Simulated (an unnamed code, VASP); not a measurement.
# HfB: VASP beside the unnamed code

```
CELL_PARAMETERS angstrom
3.41801 0.00000 0.00000
-1.70901 2.96008 0.00000
0.00000 0.00000 24.76778
ATOMIC_POSITIONS crystal
Hf 0.33333 0.66667 0.30281
Hf 0.00000 0.00000 0.41549
Hf 0.66667 0.33333 0.52817
Hf 0.33333 0.66667 0.64085
B 0.66667 0.33333 0.35915
B 0.33333 0.66667 0.47183
B 0.00000 0.00000 0.58451
B 0.66667 0.33333 0.69719
```

Alike in both runs: task single point; functional PBE; k mesh 12 × 12 × 3; occupations gaussian, width 0.1 eV; no spin polarisation.

|  | VASP | unnamed code |
| --- | --- | --- |
| version | VASP 6.6.1 | unnamed code |
| potentials or method | VASP PAW PBE potentials, release 64 (Hf_pv, B) | scalar-relativistic, plane waves, PAW |
| plane-wave cutoff (eV) | 420 | 420 |
| valence electrons in the cell | 52 | 116 |

|  | VASP | unnamed code | unnamed code less VASP |
| --- | --- | --- | --- |
| gap on the k mesh at the Fermi level (eV) | none | none | - |
| rms of the force components (eV/Å) | 0.498 | 0.486 | -0.0117 |

A gap of «none» marks a metal or a gap that the smearing closes. The functional is the same, so the differences come from potentials, cutoffs and numerics. VASP's potentials hold 52 valence electrons a cell and the unnamed code's 116, so a difference there can come from the potentials and not from the codes.

Spin-orbit coupling is off throughout.

How long it took:

- unnamed code: 45 s of wall time on 2 threads of an Arm Neoverse V1, started by `dft run input.yaml --threads 2 --pin off --max-ram 5632MiB --backend cpu --events-out ev --progress --plain --runs-dir out`.

Each run was timed once on a host shared with other jobs, which can slow it. A time includes anything else that the run computed. The unnamed code was a development build. These times show the scale of the cost.
